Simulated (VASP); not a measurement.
Here is a VASP 6.6.1 calculation.

Contents of INCAR:

```
  PREC = Accurate
  ENCUT = 600
  EDIFF = 1E-7
  ISMEAR = 0
  SIGMA = 0.02
  LREAL = F
  LASPH = T
  NELM = 80
  ALGO = Normal
  ISIF = 3
  LWAVE = F
  LCHARG = F
  GGA = PE
  IBRION = 2
  NSW = 100
  EDIFFG = -0.01
```

File KPOINTS:

```
Automatic mesh
0
Gamma
  12 12 4
```

File POSCAR:

```
LiF
1.0
    2.9656438000      0.0000000000      0.0000000000
   -1.4828219000      2.5683229000      0.0000000000
    0.0000000000      0.0000000000      7.3526695000
Li F
3 3
Direct
    0.0000000000      0.5000000000      0.3333333000
    0.5000000000      0.0000000000      0.0000000000
    0.5000000000      0.5000000000      0.6666667000
    0.5000000000      0.5000000000      0.1666667000
    0.0000000000      0.5000000000      0.8333333000
    0.5000000000      0.0000000000      0.5000000000
```

Potentials or basis: VASP PAW PBE potentials, release 64 (Li_sv, F).

The run is started by

```sh
$ cat potpaw_PBE.64/Li_sv/POTCAR potpaw_PBE.64/F/POTCAR > POTCAR
$ mpirun -np 1 vasp_std > vasp.out
```

**Question.** What does it give for the band gap on the k mesh?

**Answer.** 7.85 eV.

**Question.** Estimate the relaxed volume.

**Answer.** 9.25 Å³/atom.

**Question.** What does it give for the space group after relaxing (to 0.1 Å)?

**Answer.** P6_422 (No. 181).

Final structure:
```
Li F
1.0
     2.95680    0.00000    0.00000
    -1.47840    2.56067    0.00000
     0.00000    0.00000    7.33352
Li F
3 3
Direct
  0.00000 0.50000 0.33333
  0.50000 0.00000 0.00000
  0.50000 0.50000 0.66667
  0.50000 0.50000 0.16667
  0.00000 0.50000 0.83333
  0.50000 0.00000 0.50000
```

Caveat: the cutoff is under 1.25 times the usual one of these potentials, so pressure, stress and relaxed cells hold a basis-set (Pulay) error. A k mesh can miss the band edges.

Run time: the PBE cell relaxation behind this (6 atoms in its input) needed 2.1 min on one MPI rank of Intel Xeon Platinum 8488C (Sapphire Rapids). The host was shared with other jobs.
